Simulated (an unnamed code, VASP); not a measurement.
# MgSnO2 in VASP and in the unnamed code

```xyz
8
Lattice="5.4154 0.9544 -0.1896 0.9445 4.9331 -0.3429 -0.2368 -0.4460 5.8011" Properties=species:S:1:pos:R:3 pbc="T T T"
Mg    2.2170    3.9986   -0.2307
Mg    2.9362    3.0816    2.4186
Sn    0.2565    1.1370    3.1896
Sn    3.4530    1.0391   -0.6890
O     1.1084   -0.2795    2.0361
O    -0.1559   -0.1485    4.8420
O     3.2592    2.5192    0.6259
O     2.1151    2.0333    3.8795
```

Change from the starting cell: cell x1, atoms moved at random (sigma 0.15 Å) and cell strained at random (1.5 %), then relaxed without symmetry.

Alike in both runs: functional PBE; k mesh 4 × 4 × 4; occupations gaussian, width 0.2 eV; no spin polarisation.

The unnamed code relaxed the structure, and its values are those at the end. VASP's run is a single point on that final structure, the one shown.

|  | VASP | unnamed code |
| --- | --- | --- |
| version | VASP 6.6.1 | unnamed code |
| potentials or method | VASP PAW PBE potentials, release 64 (Mg_sv, Sn_d, O) | scalar-relativistic, plane waves, PAW |
| plane-wave cutoff (eV) | 840 | 420 |
| valence electrons in the cell | 72 | 72 |

|  | VASP | unnamed code | unnamed code less VASP |
| --- | --- | --- | --- |
| gap on the k mesh at the Fermi level (eV) | 2.29 | 2.30 | +0.011 |
| least direct gap on the mesh (eV) | 2.33 | 2.34 | +0.012 |
| pressure (GPa) | 0.2 | 0.0 | -0.14 |
| rms of the force components (eV/Å) | 0.025 | 0.004 | -0.0209 |

With one functional, cell and mesh, what is left measures potentials, basis and numerics.

Run times:

|  | VASP | unnamed code |
| --- | --- | --- |
| wall time | not given | 9.1 min |
| run on | 1 core | 1 thread |
| processor | Intel Xeon Platinum 8375C (Ice Lake) | Intel Xeon 6975P-C (Granite Rapids) |
| launch command | `mpirun -np 1 vasp_std > vasp.out` | `dft run input.yaml --threads 1 --pin off --max-ram 2560MiB --backend cpu --events-out ev --progress --plain --runs-dir out` |

Each time is that of a single run on a shared host, so it is rough. The unnamed code's time covers its whole relaxation, of 36 steps. The unnamed code was a development build. These times show the scale of the cost.
